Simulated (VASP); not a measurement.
B3As5:

```xyz
8
Lattice="5.2605 0.0000 0.0000 0.0000 5.2605 0.0000 0.0000 0.0000 5.2605" Properties=species:S:1:pos:R:3 pbc="T T T"
B     0.0000    2.6303    2.6303
B     2.6303    0.0000    2.6303
B     2.6303    2.6303    0.0000
As    2.6303    0.0000    0.0000
As    0.0000    2.6303    0.0000
As    0.0000    0.0000    2.6303
As    0.0000    0.0000    0.0000
As    2.6303    2.6303    2.6303
```

The cell was generated, and may not be a known phase.

- Program: VASP 6.6.1
- Task: relaxation of cell and atoms
- Functional: PBE
- Potentials or basis: VASP PAW PBE potentials, release 64 (B, As)
- Cutoff: 500 eV
- k mesh: 3 × 3 × 3
- Occupations: gaussian, width 0.2 eV
- Spin: no spin polarisation

At the start: pressure -13.4 GPa; volume 18.20 Å³/atom.

Question: Where does the relaxation end?

Answer: Over 3 steps the energy falls by 172.1 meV/atom and the volume is 14.76 Å³/atom (-18.9 %); space group Pm-3m (No. 221, to 0.1 Å) before and after.

The path:
```tsv
step	energy change (eV)	largest force (eV/Å)	pressure (GPa)	volume (Å³)
1	0.0000	0.0000	-13.44	145.58
2	-1.3622	0.0000	2.18	115.73
3	-1.3772	0.0000	-0.11	118.10
```

Final structure:
```xyz
8
Lattice="4.9063 0.0000 0.0000 0.0000 4.9063 0.0000 0.0000 0.0000 4.9063" Properties=species:S:1:pos:R:3 pbc="T T T"
B     0.0000    2.4531    2.4531
B     2.4531    0.0000    2.4531
B     2.4531    2.4531    0.0000
As    2.4531    0.0000    0.0000
As    0.0000    2.4531    0.0000
As    0.0000    0.0000    2.4531
As    0.0000    0.0000    0.0000
As    2.4531    2.4531    2.4531
```

Caveat: the k points lie up to 0.43 Å⁻¹ apart in the final cell, too coarse for converged energies and pressures of a metal; the volume moved by over 15 % at a fixed basis, so the end points are rough.

The PBE cell relaxation behind this (8 atoms in its input) took 36 s on one MPI rank of Intel Xeon 8481C. The command was `mpirun -np 1 vasp_std > vasp.out`. The host was shared, so the time is rough.
